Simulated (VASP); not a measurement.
## Ga2AsP: single point with PBEsol

Ga2AsP:

```
CELL_PARAMETERS angstrom
3.60362 0.00000 0.00000
-1.80181 3.12083 0.00000
0.00000 0.00000 12.52580
ATOMIC_POSITIONS crystal
Ga 0.33333 0.66667 0.11448
Ga 0.33333 0.66667 0.38552
Ga 0.66667 0.33333 0.61448
Ga 0.66667 0.33333 0.88552
As 0.33333 0.66667 0.75000
As 0.66667 0.33333 0.25000
P 0.00000 0.00000 0.00000
P 0.00000 0.00000 0.50000
```

```yaml
Program: VASP 6.6.1
Task: single point
Functional: PBEsol
Potentials_or_basis: VASP PAW PBE potentials, release 64 (Ga_d, As, P)
Cutoff: 500 eV
k_mesh: 6 × 6 × 2
Occupations: fermi-dirac, width 0.03 eV
Spin: no spin polarisation
```

* Pressure: 0.1 GPa
* Largest force: 0.011 eV/Å
* Band gap on the k mesh: zero (bands 36 and 37 overlap by 2.13 eV)

Forces on the atoms (eV/Å):
```
Ga   0.000  0.000 -0.011
Ga   0.000  0.000  0.011
Ga   0.000  0.000 -0.011
Ga   0.000  0.000  0.011
As   0.000  0.000  0.000
As   0.000  0.000  0.000
P    0.000  0.000  0.000
P    0.000  0.000  0.000
```

Levels at points of the mesh, in eV from the Fermi level:
```
           k point  band 33  band 34  band 35  band 36  band 37  band 38  band 39  band 40
(0.00, 0.00, 0.00)     0.77     0.77     0.77     0.95     0.95     3.27     3.29     3.39
(0.50, 0.00, 0.00)    -1.86    -1.34    -1.13    -1.11    -1.04     0.36     1.94     2.59
(0.00, 0.00, 0.50)     0.86     0.86     0.86     0.86     2.33     2.33     3.42     3.42
(0.50, 0.00, 0.50)    -2.23    -2.23    -0.33    -0.33    -0.10    -0.10     1.42     1.42
```

Run time: 2.1 min on 1 thread of Oxide Virtual Turin-like Processor, with other jobs on the host, peak memory 0.25 GiB.

Caveat: the PAW data sets were made with another functional, which shifts forces and pressure a little.
